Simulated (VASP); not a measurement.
# Ho2O (P6_3/mmc) in VASP: relaxation of cell and atoms with PBE

Aim: the relaxation of cell and atoms of Ho2O with PBE.

All numbers are computed with VASP 6.6.1; they aren't measurements. Logs are shortened: lines on timing, memory, paths and dates and some standing lists are left out, and cuts for length are marked.

## 1. The cell of the first run

It takes space group P6_3/mmc (No. 194, hexagonal). The conventional cell has a = 4.152 Å, b = 4.152 Å, c = 8.041 Å, α = 90.00°, β = 90.00°, γ = 120.00°. Within 3.2 Å of Ho (site symmetry -6m2) lie 3 O at 2.40 Å and 6 Ho at 3.13 Å. Ho (site symmetry -3m) has 2 O at 2.01 Å within 2.7 Å. O (site symmetry -6m2) has 5 Ho at 2.01 to 2.40 Å within 2.7 Å.

The cell was generated, and may not be a known phase.

## 2. Relaxation of cell and atoms, PBE

The input, INCAR:

```
SYSTEM = Ho2O
PREC     = Accurate       ! precision mode
ENCUT    = 600            ! plane-wave cutoff, eV
EDIFF    = 1E-7           ! SCF threshold, eV
ISMEAR   = 0              ! smearing method
SIGMA    = 0.2            ! smearing width, eV
LREAL    = .False.        ! projectors in reciprocal space
LASPH    = .True.         ! aspherical terms in the spheres
NELM     = 200            ! most SCF steps
ALGO     = Normal         ! electronic algorithm
ISIF     = 3              ! what is computed and relaxed
LWAVE    = .False.        ! write WAVECAR
LCHARG   = .False.        ! write CHGCAR
GGA      = PE             ! functional
IBRION   = 2              ! ionic algorithm
NSW      = 36             ! ionic steps
EDIFFG   = -0.08          ! ionic threshold
GGA_COMPAT= .False.      
NELMIN   = 4            
LMAXMIX  = 6              ! l up to which the mixer works
```

The input, KPOINTS:

```
regular mesh
0
Gamma
  5 5 2
  0 0 0
```

The input, POSCAR:

```
Ho2O
1.0
    4.1519533500      0.0000000000      0.0000000000
   -2.0759766700      3.5956970800      0.0000000000
    0.0000000000      0.0000000000      8.0414342800
Ho O
4 2
Direct
    0.6666666700      0.3333333300      0.2500000000
    0.3333333300      0.6666666700      0.7500000000
    0.0000000000      0.0000000000      0.0000000000
    0.0000000000      0.0000000000      0.5000000000
    0.0000000000      0.0000000000      0.2500000000
    0.0000000000      0.0000000000      0.7500000000
```

Potentials or basis: VASP PAW PBE potentials, release 64 (Ho_3, O), 4f in core.

Command:

```
$ cat potpaw_PBE.64/Ho_3/POTCAR potpaw_PBE.64/O/POTCAR > POTCAR
$ mpirun -np 1 vasp_std > vasp.out
```

OUTCAR:

```text
SYSTEM = Ho2O
   PREC = Accurate
   ENCUT = 600
   EDIFF = 1E-7
   ISMEAR = 0
   LREAL = .False.
   LASPH = .True.
   NELM = 200
   ISIF = 3
   GGA = PE
   IBRION = 2
   NSW = 36
   EDIFFG = -0.08
   NELMIN = 4

 ion  position               nearest neighbor table
   1  0.667  0.333  0.250-   5 2.40   5 2.40   5 2.40   3 3.13   4 3.13   4 3.13   3 3.13   4 3.13
                             3 3.13
   2  0.333  0.667  0.750-   6 2.40   6 2.40   6 2.40   3 3.13   4 3.13   4 3.13   3 3.13   4 3.13
                             3 3.13
   3  0.000  0.000  0.000-   5 2.01   6 2.01   1 3.13   2 3.13   1 3.13   2 3.13   1 3.13   2 3.13

   4  0.000  0.000  0.500-   5 2.01   6 2.01   1 3.13   2 3.13   1 3.13   2 3.13   1 3.13   2 3.13

   5  0.000  0.000  0.250-   3 2.01   4 2.01   1 2.40   1 2.40   1 2.40
   6  0.000  0.000  0.750-   3 2.01   4 2.01   2 2.40   2 2.40   2 2.40

  LATTYP: Found a hexagonal cell.
 ALAT       =     4.1519533500
 C/A-ratio  =     1.9367833890

  Lattice vectors:

 A1 = (   4.1519533500,   0.0000000000,   0.0000000000)
 A2 = (  -2.0759766700,   3.5956970800,   0.0000000000)
 A3 = (   0.0000000000,   0.0000000000,   8.0414342800)

Analysis of symmetry for initial positions (statically):
=====================================================================
 Subroutine PRICEL returns:
 Original cell was already a primitive cell.

 Routine SETGRP: Setting up the symmetry group for a
 hexagonal supercell.

 Subroutine GETGRP returns: Found 24 space group operations
 (whereof 12 operations were pure point group operations)
 out of a pool of 24 trial point group operations.

The static configuration has the point symmetry D_3d.
 The point group associated with its full space group is D_6h.

Analysis of symmetry for dynamics (positions and initial velocities):
=====================================================================
 Subroutine PRICEL returns:
 Original cell was already a primitive cell.

 Routine SETGRP: Setting up the symmetry group for a
 hexagonal supercell.

 Subroutine GETGRP returns: Found 24 space group operations
 (whereof 12 operations were pure point group operations)
 out of a pool of 24 trial point group operations.

The dynamic configuration has the point symmetry D_3d.
 The point group associated with its full space group is D_6h.

 Subroutine INISYM returns: Found 24 space group operations
 (whereof 12 operations are pure point group operations),
 and found     1 'primitive' translations

----------------------------------------------------------------------------------------

                                     Primitive cell

  volume of cell :     120.0519

  direct lattice vectors                    reciprocal lattice vectors
     4.151953350  0.000000000  0.000000000     0.240850490  0.139055095  0.000000000
    -2.075976670  3.595697080  0.000000000     0.000000000  0.278110191  0.000000000
     0.000000000  0.000000000  8.041434280     0.000000000  0.000000000  0.124355925

  length of vectors
     4.151953350  4.151953351  8.041434280     0.278110191  0.278110191  0.124355925

  position of ions in fractional coordinates (direct lattice)
     0.666666670  0.333333330  0.250000000
     0.333333330  0.666666670  0.750000000
     0.000000000  0.000000000  0.000000000
     0.000000000  0.000000000  0.500000000
     0.000000000  0.000000000  0.250000000
     0.000000000  0.000000000  0.750000000

  ion indices of the primitive-cell ions
   primitive index   ion index
                 1           1
                 2           2
                 3           3
                 4           4
                 5           5
                 6           6

----------------------------------------------------------------------------------------

 KPOINTS: regular mesh

Automatic generation of k-mesh.
 Grid dimensions read from file:
 generate k-points for:    5    5    2

 Generating k-lattice:

  Cartesian coordinates                     Fractional coordinates (reciprocal lattice)
     0.048170098  0.027811019  0.000000000     0.200000000  0.000000000  0.000000000
     0.000000000  0.055622038  0.000000000     0.000000000  0.200000000  0.000000000
     0.000000000  0.000000000  0.062177963     0.000000000  0.000000000  0.500000000

  Length of vectors
     0.055622038  0.055622038  0.062177963

  Shift w.r.t. Gamma in fractional coordinates (k-lattice)
     0.000000000  0.000000000  0.000000000

 Subroutine IBZKPT returns following result:
 ===========================================

 Found     10 irreducible k-points:

 Following reciprocal coordinates:
            Coordinates               Weight
  0.000000  0.000000  0.000000      1.000000
  0.200000  0.000000  0.000000      6.000000
  0.400000  0.000000  0.000000      6.000000
  0.200000  0.200000  0.000000      6.000000
  0.400000  0.200000  0.000000      6.000000
  0.000000  0.000000  0.500000      1.000000
  0.200000  0.000000  0.500000      6.000000
  0.400000  0.000000  0.500000      6.000000
  0.200000  0.200000  0.500000      6.000000
  0.400000  0.200000  0.500000      6.000000
   k-points           NKPTS =     10   k-points in BZ     NKDIM =     10   number of bands    NBANDS=     28
   number of dos      NEDOS =    301   number of ions     NIONS =      6
   total plane-waves  NPLWV =  82944
   dimension x,y,z NGX =    36 NGY =   36 NGZ =   64
   dimension x,y,z NGXF=    72 NGYF=   72 NGZF=  128
   ions per type =               4   2
   NGX,Y,Z   is equivalent  to a cutoff of  14.41, 14.41, 13.23 a.u.
   NGXF,Y,Z  is equivalent  to a cutoff of  28.83, 28.83, 26.46 a.u.
 SYSTEM =  Ho2O
   PREC   = accura    normal or accurate (medium, high low for compatibility)
   ISTART =      0    job   : 0-new  1-cont  2-samecut
   ICHARG =      2    charge: 1-file 2-atom 10-const
   ISPIN  =      1    spin polarized calculation?
   LNONCOLLINEAR =      F non collinear calculations
   LSORBIT =      F    spin-orbit coupling
   LASPH  =      T    aspherical Exc in radial PAW
   ENCUT  =  600.0 eV  44.10 Ry    6.64 a.u.   8.29  8.29 16.06*2*pi/ulx,y,z
   NELM   =    200;   NELMIN=  4; NELMDL= -5     # of ELM steps
   EDIFF  = 0.1E-06   stopping-criterion for ELM
   LREAL  =      F    real-space projection
   EDIFFG = -.8E-01   stopping-criterion for IOM
   NSW    =     36    number of steps for IOM
   IBRION =      2    ionic relax: 0-MD 1-quasi-New 2-CG
   NFREE  =      1    steps in history (QN), initial steepest desc. (CG)
   ISIF   =      3    stress and relaxation
   ISYM   =      2    0-nonsym 1-usesym 2-fastsym
   POTIM  = 0.5000    time-step for ionic-motion
   TEBEG  =    0.0;   TEEND  =   0.0 temperature during run
   PSTRESS=    0.0 pullay stress
   NELECT =      48.0000    total number of electrons
   NUPDOWN=      -1.0000    fix difference up-down
   EMIN   =  10.00;   EMAX   =-10.00  energy-range for DOS
   EFERMI =   0.00;   METHOD = LEGACY
   ISMEAR =     0;   SIGMA  =   0.20  broadening in eV -4-tet -1-fermi 0-gaus
   EFERMI_NEDOS =   21; number of points for ismear=-14 and -15
   IALGO  =     38    algorithm
   IMIX   =      4    mixing-type and parameters
     AMIX     =   0.40;   BMIX     =  1.00
     AMIX_MAG =   1.60;   BMIX_MAG =  1.00
  volume/ion in A,a.u.               =      20.01       135.03
  Fermi-wavevector in a.u.,A,eV,Ry     =   1.206051  2.279105 19.790466  1.454558
  Thomas-Fermi vector in A             =   2.341729
   LORBIT       =      0    0 simple, 1 ext, 2 COOP (PROOUT), +10 PAW based schemes
   GGA     = PE    functional components
   LHFCALC =     F    Hartree Fock is set to
   AEXX    =    0.0000 exact exchange contribution
   IVDW    =     0    specifies the selected vdW correction
   LEPSILON=     F    determine dielectric tensor
   LRPA    =     F    only Hartree local field effects (RPA)
 conjugate gradient relaxation of ions
 non-spin polarized calculation
 Gauss-broadening in eV      SIGMA  =   0.20
  energy-cutoff  :      600.00
  volume of cell :      120.05
 maximum number of plane-waves:      4052
 NGX is ok and might be reduce to    36
   NGX = 17   NGY = 17   NGZ = 33

--------------------------------------- Ionic step        1  -------------------------------------------

 number of electron      48.0000003 magnetization

 Free energy of the ion-electron system (eV)
  ---------------------------------------------------
  ext. energy  EPLUGINS =         0.00000000
  ---------------------------------------------------
  free energy    TOTEN  =       -35.87876949 eV

  energy without entropy =      -35.79816165  energy(sigma->0) =      -35.83846557

------------------------ aborting loop because EDIFF is reached ----------------------------------------

  FORCE on cell =-STRESS in cart. coord.  units (eV):
  Direction    XX          YY          ZZ          XY          YZ          ZX
  --------------------------------------------------------------------------------------
  -------------------------------------------------------------------------------------
  Total        2.7741986      2.7741986     38.4588492      0.0000000      0.0000000      0.0000000
  in kB       37.0236347     37.0236347    513.2604349      0.0000001      0.0000000      0.0000000
  external PRESSURE =     195.7692348 kB  Pullay stress =       0.0000000 kB
[... 67 lines left out ...]
--------------------------------------- Ionic step        3  -------------------------------------------

 number of electron      48.0000011 magnetization

 E-fermi :   3.4679     XC(G=0):  -9.8406

 val. band max:        3.4444940021   @ k =   0.4000   0.0000   0.0000
 cond. band min:       3.5416816923   @ k =   0.2000   0.2000   0.0000
 fundamental gap:      0.0971876902
 Fermi energy:         3.4678916794

 k-point     1 :       0.0000    0.0000    0.0000
  band No.  band energies     occupation
      1     -21.4767      2.00000
      2     -21.3755      2.00000
      3     -21.3003      2.00000
      4     -21.3003      2.00000
      5     -21.2586      2.00000
      6     -21.2586      2.00000
[... 332 lines left out ...]
  FREE ENERGIE OF THE ION-ELECTRON SYSTEM (eV)
  ---------------------------------------------------
  free  energy   TOTEN  =       -38.0291918003 eV

  energy  without entropy=      -37.8994246778  energy(sigma->0) =      -37.96430824

[... ionic steps 4 to 7 ...]

--------------------------------------- Ionic step        8  -------------------------------------------

 number of electron      47.9999975 magnetization

------------------------ aborting loop because EDIFF is reached ----------------------------------------
[... 75 lines left out ...]
--------------------------------------- Ionic step       10  -------------------------------------------

 number of electron      47.9999988 magnetization

 Free energy of the ion-electron system (eV)
  ---------------------------------------------------
  ext. energy  EPLUGINS =         0.00000000
  ---------------------------------------------------
  free energy    TOTEN  =       -38.99779457 eV

  energy without entropy =      -38.89742083  energy(sigma->0) =      -38.94760770

 E-fermi :   3.6085     XC(G=0): -10.1387

 val. band max:        3.5986933953   @ k =   0.4000   0.0000   0.0000
 cond. band min:       3.7020245639   @ k =   0.2000   0.2000   0.5000
 fundamental gap:      0.1033311686
 Fermi energy:         3.6084693526

 k-point     1 :       0.0000    0.0000    0.0000
  band No.  band energies     occupation
      1     -20.9491      2.00000
      2     -20.8535      2.00000
      3     -20.5174      2.00000
      4     -20.5174      2.00000
      5     -20.5043      2.00000
      6     -20.5043      2.00000
[... 332 lines left out ...]
  FREE ENERGIE OF THE ION-ELECTRON SYSTEM (eV)
  ---------------------------------------------------
  free  energy   TOTEN  =       -38.9977945670 eV

  energy  without entropy=      -38.8974208311  energy(sigma->0) =      -38.94760770

 reached required accuracy - stopping structural energy minimisation
```

Run time: 8.9 min. Hardware: 1 thread of Intel Xeon Platinum 8259CL at 2.50GHz (Skylake/Cascade Lake), shared host; peak memory 0.3 GiB.

Results:

```yaml
Free_energy: -38.9978 eV
Relaxed_volume: 22.05 Å³/atom
Relaxed_cell: a = 3.776 Å, b = 3.776 Å, c = 10.717 Å, α = 90.00°, β = 90.00°, γ = 120.00°
Space_group_after_relaxing_to_0.1_Å: P6_3/mmc (No. 194)
Energy_gained_by_relaxing: 519.8 meV/atom
Ionic_steps: 10
Pressure_after_relaxing: 0.2 GPa
Band_gap_on_the_k_mesh: zero (bands 24 and 25 overlap by 1.49 eV)
```

Stress tensor (GPa, compression positive):
```
 0.57  0.00  0.00
 0.00  0.57  0.00
 0.00  0.00 -0.49
```

The path:
```
step  energy change (eV)  largest force (eV/Å)  pressure (GPa)  volume (Å³)
   1              0.0000                0.0000           19.58       120.05
   2             -1.3038                0.0000          -12.02       164.27
   3             -2.1504                0.0000           -4.19       141.19
   4             -2.5699                0.0000           -0.68       132.19
   5             -2.7541                0.0000            5.73       122.40
   6             -2.8986                0.0000            6.22       122.27
   7             -2.9031                0.0000            7.52       121.98
   8             -3.0983                0.0000            2.29       128.98
   9             -3.1189                0.0000            0.05       132.61
  10             -3.1190                0.0000            0.22       132.32
```

Final structure:
```
Ho O
1.0
     3.77590    0.00000    0.00000
    -1.88795    3.27002    0.00000
     0.00000    0.00000   10.71657
Ho O
4 2
Direct
  0.66667 0.33333 0.25000
  0.33333 0.66667 0.75000
  0.00000 0.00000 0.00000
  0.00000 0.00000 0.50000
  0.00000 0.00000 0.25000
  0.00000 0.00000 0.75000
```

Levels at points of the mesh, in eV from the Fermi level:
| k point | band 21 | band 22 | band 23 | band 24 | band 25 | band 26 | band 27 | band 28 |
| --- | --- | --- | --- | --- | --- | --- | --- | --- |
| (0.00, 0.00, 0.00) | -4.25 | -2.82 | -0.68 | 1.20 | 1.20 | 1.44 | 1.93 | 1.93 |
| (0.00, 0.00, 0.50) | -3.55 | -3.55 | 0.43 | 0.43 | 1.51 | 1.51 | 1.51 | 1.51 |

Caveat: the k points lie up to 0.38 Å⁻¹ apart in the final cell, too coarse for converged energies and pressures of a metal; a cell axis changed by over 15 % at a fixed basis, so the end point is rough; spin-orbit coupling is left out, which moves the levels of the heavy elements; the 4f electrons are frozen in the core, so they carry no moment and show no levels; the run has no spin polarisation.

The gap in the log of VASP goes by the Fermi energy; the results here count the filled bands.